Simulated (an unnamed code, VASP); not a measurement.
## Ti3Al2 in VASP and in the unnamed code

INCAR

```
  ALGO = Fast
  EDIFF = 1E-6
  EDIFFG = -0.01
  ENCUT = 600
  GGA = PE
  IBRION = 2
  ISIF = 3
  ISMEAR = 0
  LASPH = True
  LCHARG = False
  LREAL = False
  LWAVE = False
  NELM = 60
  NSW = 100
  PREC = Accurate
  SIGMA = 0.1
```

KPOINTS

```
k-points
0
Gamma
  12 12 8
```

File POSCAR:

```
Ti3Al2
1.0
    5.2274530343      0.0000000000      0.0000000000
   -2.6137265172      4.5271071248      0.0000000000
    0.0000000000      0.0000000000      4.9875100081
Ti Al
3 2
Direct
    0.5000000000      0.0000000000      0.0000000000
    0.0000000000      0.5000000000      0.0000000000
    0.5000000000      0.5000000000      0.0000000000
    0.0000000000      0.0000000000      0.2481831507
    0.0000000000      0.0000000000      0.7518168493
```

Input for the unnamed code:

```yaml
crystal:
  lattice:
    - [5.2274530343, 0.0, 0.0]
    - [-2.6137265172, 4.5271071248, 0.0]
    - [0.0, 0.0, 4.9875100081]
  atoms:
    - { symbol: Ti, position: [0.5, 0.0, 0.0] }
    - { symbol: Ti, position: [0.0, 0.5, 0.0] }
    - { symbol: Ti, position: [0.5, 0.5, 0.0] }
    - { symbol: Al, position: [0.0, 0.0, 0.2481831507] }
    - { symbol: Al, position: [0.0, 0.0, 0.7518168493] }
basis:
  ecutwfc: 420
kpoints:
  mp_grid: { grid: [12, 12, 8] }
hamiltonian:
  xc: pbe
scf:
  occupations: { method: gaussian, width: 0.1 }
output:
  forces: true
  stress: true
  eigenvalues: true
  write_density: true
  write_potential: true
  elf: true
  volumetric_format: npy
relax:
  adjacent_minimum: "off"
  f_tol: 0.01
  max_steps: 80
  cell: { stress_tol: 0.05 }
```

Alike in both runs: task relaxation of cell and atoms; functional PBE; k mesh 12 × 12 × 8; occupations gaussian, width 0.1 eV; no spin polarisation.

|  | VASP | unnamed code |
| --- | --- | --- |
| version | VASP 6.6.1 | unnamed code |
| potentials or method | VASP PAW PBE potentials, release 64 (Ti_sv, Al) | scalar-relativistic, plane waves, PAW |
| plane-wave cutoff (eV) | 600 | 420 |
| valence electrons in the cell | 42 | 42 |

|  | VASP | unnamed code | unnamed code less VASP |
| --- | --- | --- | --- |
| gap on the k mesh at the Fermi level, each at its own relaxed structure (eV) | none | none | - |
| relaxed volume (Å³/atom) | 23.70 | 23.72 | +0.017 |
| relaxed length of the cell vector where the two differ most in proportion (Å) | 5.021 | 5.015 | -0.0058 |

A gap of «none» marks a metal or a gap that the smearing closes.

Cost of the runs:

|  | VASP | unnamed code |
| --- | --- | --- |
| wall time | not given | 68 s |
| run on | 1 core | 1 thread |
| processor | AMD EPYC 9R45 (Zen 5) | Intel Xeon at 2.6 GHz (Ice Lake) |
| launch command | `mpirun -np 1 vasp_std > vasp.out` | `dft run input.yaml --threads 1 --pin off --max-ram 2560MiB --backend cpu --events-out ev --progress --plain --runs-dir out` |

Each time is that of a single run on a host shared with other jobs, which can slow it. The unnamed code's time covers its whole relaxation, of 5 steps. The unnamed code was a development build. These times show the scale of the cost.
